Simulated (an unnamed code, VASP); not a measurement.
**Nb2Ag: VASP beside the unnamed code**

The input INCAR:

```
PREC = Accurate ; ENCUT = 520
EDIFF = 1E-7 ; ISMEAR = 0
SIGMA = 0.1 ; LREAL = F
LASPH = T ; NELM = 60
ALGO = Fast ; ISIF = 2
LWAVE = F ; LCHARG = F
GGA = PS ; NBANDS = 46
```

Contents of KPOINTS:

```
regular mesh
0
Gamma
  8 8 8
```

The input POSCAR:

```
Nb2Ag
1.0
    0.0000000000      3.8276743123      3.8276743123
    3.8276743123      0.0000000000      3.8276743123
    3.8276743123      3.8276743123      0.0000000000
Nb Ag
4 2
Direct
    0.1250000000      0.1250000000      0.1250000000
    0.6250000000      0.1250000000      0.1250000000
    0.1250000000      0.1250000000      0.6250000000
    0.1250000000      0.6250000000      0.1250000000
    0.5000000000      0.5000000000      0.5000000000
    0.7500000000      0.7500000000      0.7500000000
```

Input for the unnamed code:

```yaml
crystal:
  lattice:
    - [0.0, 3.8276743123, 3.8276743123]
    - [3.8276743123, 0.0, 3.8276743123]
    - [3.8276743123, 3.8276743123, 0.0]
  atoms:
    - { symbol: Nb, position: [0.125, 0.125, 0.125] }
    - { symbol: Nb, position: [0.625, 0.125, 0.125] }
    - { symbol: Nb, position: [0.125, 0.125, 0.625] }
    - { symbol: Nb, position: [0.125, 0.625, 0.125] }
    - { symbol: Ag, position: [0.5, 0.5, 0.5] }
    - { symbol: Ag, position: [0.75, 0.75, 0.75] }
basis:
  ecutwfc: 420
kpoints:
  mp_grid: { grid: [8, 8, 8] }
hamiltonian:
  xc: pbesol
scf:
  occupations: { method: gaussian, width: 0.1 }
  mixing: { preconditioner: resta }
output:
  forces: true
  eigenvalues: true
  stress: true
```

Alike in both runs: task single point; functional PBEsol; k mesh 8 × 8 × 8; occupations gaussian, width 0.1 eV; no spin polarisation.

|  | VASP | unnamed code |
| --- | --- | --- |
| version | VASP 6.6.1 | unnamed code |
| potentials or method | VASP PAW PBE potentials, release 64 (Nb_sv, Ag) | scalar-relativistic, plane waves, PAW |
| plane-wave cutoff (eV) | 520 | 420 |
| valence electrons in the cell | 74 | 90 |

|  | VASP | unnamed code | unnamed code less VASP |
| --- | --- | --- | --- |
| gap on the k mesh at the Fermi level (eV) | none | none | - |
| pressure (GPa) | -6.0 | -5.8 | +0.16 |

VASP's potentials were made for PBE, not for PBEsol. A gap of «none» marks a metal or a gap that the smearing closes. VASP's potentials hold 74 valence electrons a cell and the unnamed code's 90, so a difference there can come from the potentials and not from the codes.

How long it took:

|  | VASP | unnamed code |
| --- | --- | --- |
| wall time | not given | 10 s |
| run on | 1 core | 1 thread |
| processor | Intel Xeon 8259CL | Arm Neoverse V1 |
| launch command | `mpirun -np 1 vasp_std > vasp.out` | `dft run input.yaml --threads 1 --pin off --max-ram 2560MiB --backend cpu --events-out ev --progress --plain --runs-dir out` |

Each time is that of a single run on a shared host, so it is rough. A time includes anything else that the run computed. The unnamed code was a development build.
